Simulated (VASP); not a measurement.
The system is PtSO, a slab with vacuum.

```
Pt O S
1.0
     3.42649    0.00000    0.00000
    -1.71324    2.96743    0.00000
     0.00000    0.00000   29.10783
Pt O S
1 1 1
Direct
  0.00000 0.00000 0.31183
  0.33333 0.66667 0.34339
  0.66667 0.33333 0.27237
```

This cell differs from its parent crystal: strain +2.5%.

Base run:

| Quantity | Value |
| --- | --- |
| Program | VASP 6.6.1 |
| Functional | r2SCAN |
| Potentials or basis | VASP PAW PBE potentials, release 64 (Pt, O, S) |
| Cutoff | 520 eV |
| k mesh | 12 × 12 × 1 |
| Occupations | gaussian, width 0.01 eV |
| Spin | no spin polarisation |

Its results: band gap on the k mesh 1.52 eV (least direct gap 1.93 eV); largest force 0.048 eV/Å.

**Question.** The run is repeated on the same cell with these changes: functional from r2SCAN to HSE06; k mesh from 12 × 12 × 1 to 6 × 6 × 1. What comes out?

**Answer.** Band gap on the k mesh 2.46 eV (least direct gap 3.01 eV); largest force 0.395 eV/Å.

Several settings changed at once.

Caveats: the PAW data sets were made with another functional, which shifts forces and pressure a little; spin-orbit coupling is left out, which moves the levels of the heavy elements.

A k mesh can miss the band edges.

Wall time of the runs with 3 atoms in the input: r2SCAN single point, 6.3 min on one MPI rank of Intel Xeon 6975P-C (Granite Rapids); HSE06 single point, 63 min on one MPI rank of Intel Xeon 8259CL. Launch command: `mpirun -np 1 vasp_std > vasp.out`. This isn't a like-for-like benchmark. The hosts were shared with other jobs.
